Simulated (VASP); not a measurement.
Here is a VASP 6.6.1 calculation.

The input INCAR:

```
SYSTEM = MgRu4Br
PREC     = Accurate       ! precision mode
ENCUT    = 600            ! plane-wave cutoff, eV
EDIFF    = 1E-6           ! SCF threshold, eV
ISMEAR   = -1             ! smearing method
SIGMA    = 0.1            ! smearing width, eV
LREAL    = .FALSE.        ! projectors in reciprocal space
LASPH    = .TRUE.         ! aspherical terms in the spheres
NELM     = 120            ! most SCF steps
ALGO     = Normal         ! electronic algorithm
ISIF     = 2              ! what is computed and relaxed
LWAVE    = .FALSE.        ! write WAVECAR
LCHARG   = .TRUE.         ! write CHGCAR
GGA      = CA             ! functional
LELF     = .TRUE.         ! ELF
LVHAR    = .TRUE.       
NBANDS   = 42             ! bands
GGA_COMPAT= .FALSE.
```

KPOINTS

```
Automatic mesh
0
G
  4 4 4
  0 0 0
```

POSCAR

```
MgRu4Br
1.0
    0.0000000000      3.6262720000      3.6262720000
    3.6262720000      0.0000000000      3.6262720000
    3.6262720000      3.6262720000      0.0000000000
Ru Mg Br
4 1 1
Direct
    0.6250000000      0.6250000000      0.6250000000
    0.1250000000      0.6250000000      0.6250000000
    0.6250000000      0.6250000000      0.1250000000
    0.6250000000      0.1250000000      0.6250000000
    0.0000000000      0.0000000000      0.0000000000
    0.2500000000      0.2500000000      0.2500000000
```

Potentials or basis: VASP PAW LDA potentials, release 64 (Ru_pv, Mg, Br).

Run with:

```sh
$ cat potpaw_LDA.64/Ru_pv/POTCAR potpaw_LDA.64/Mg/POTCAR potpaw_LDA.64/Br/POTCAR > POTCAR
$ mpirun -np 1 vasp_std > vasp.out
```

(1) What does it give for the pressure?

(2) Predict the band gap on the k mesh.

## Answers

(1) -2.8 GPa.

(2) zero (an odd number of electrons rules out a gap without spin polarisation).

Caveat: the k points lie up to 0.38 Å⁻¹ apart, too coarse for converged energies and pressures of a metal.

Run time: the LDA single point behind this (6 atoms in its input) needed 48 s on one MPI rank of Intel Xeon 8481C. The host was shared, so the time is rough.
